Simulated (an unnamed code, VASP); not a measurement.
One calculation of CaF, two programs

File INCAR:

```
ALGO = Normal
EDIFF = 1E-7
EDIFFG = -0.04
ENCUT = 600
GGA = PE
GGA_COMPAT = False
IBRION = 2
ISIF = 3
ISMEAR = 0
LASPH = True
LCHARG = False
LREAL = False
LWAVE = False
NELM = 120
NELMIN = 4
NSW = 90
PREC = Accurate
SIGMA = 0.1
```

File KPOINTS:

```
k-points
0
Gamma
  6 6 4
```

Contents of POSCAR:

```
CaF
1.0
    2.9009947000      0.0000000000      0.0000000000
    0.0000000000      2.9009947000      0.0000000000
    0.0000000000      0.0000000000      4.4192152700
Ca F
1 1
Direct
    0.0000000000      0.0000000000      0.5000000000
    0.0000000000      0.0000000000      0.0000000000
```

Input for the unnamed code:

```yaml
crystal:
  lattice:
    - [2.9009947, 0.0, 0.0]
    - [0.0, 2.9009947, 0.0]
    - [0.0, 0.0, 4.41921527]
  atoms:
    - { symbol: Ca, position: [0.0, 0.0, 0.5] }
    - { symbol: F, position: [0.0, 0.0, 0.0] }
basis:
  ecutwfc: 420
kpoints:
  mp_grid: { grid: [6, 6, 4] }
hamiltonian:
  xc: pbe
scf:
  occupations: { method: gaussian, width: 0.1 }
  lower_state_search: "off"
output:
  forces: true
  stress: true
  eigenvalues: true
relax:
  adjacent_minimum: "off"
  f_tol: 0.04
  max_steps: 70
  cell: { stress_tol: 0.4 }
```

Alike in both runs: task relaxation of cell and atoms; functional PBE; k mesh 6 × 6 × 4; occupations gaussian, width 0.1 eV; no spin polarisation.

```csv
,VASP,unnamed code
version,VASP 6.6.1,unnamed code
potentials or method,"VASP PAW PBE potentials, release 64 (Ca_sv, F), cutoff 600 eV","scalar-relativistic, plane waves, PAW"
valence electrons in the cell,17,17
```

The unnamed code gave:

* gap on the k mesh at the Fermi level, each at its own relaxed structure (eV): none
* relaxed volume (Å³/atom): 33.45
* relaxed length of the cell vector where the two differ most in proportion (Å): 3.961

**Question.** Which values does VASP return?

**Answer.** gap on the k mesh at the Fermi level, each at its own relaxed structure (eV): none; relaxed volume (Å³/atom): 28.19; relaxed length of the cell vector where the two differ most in proportion (Å): 3.634.

A gap of «none» marks a metal or a gap that the smearing closes. One of these differences is far larger than is usual between the two programs; its cause wasn't traced.

The k mesh is coarse, so the values compare programs but aren't converged. Noted on VASP's run: the volume moved by over 15 %.

Cost of the runs:

|  | unnamed code | VASP |
| --- | --- | --- |
| wall time | 9.3 s | not given |
| run on | 1 thread | 1 core |
| processor | AMD EPYC 9R14 (Zen 4) | Intel Xeon 8259CL |
| launch command | `dft run input.yaml --threads 1 --pin off --max-ram 2560MiB --backend cpu --events-out ev --progress --plain --runs-dir out` | `mpirun -np 1 vasp_std > vasp.out` |

Each time is that of a single run on a host shared with other jobs, which can slow it. The unnamed code's time covers its whole relaxation, of 14 steps. The unnamed code was a development build.
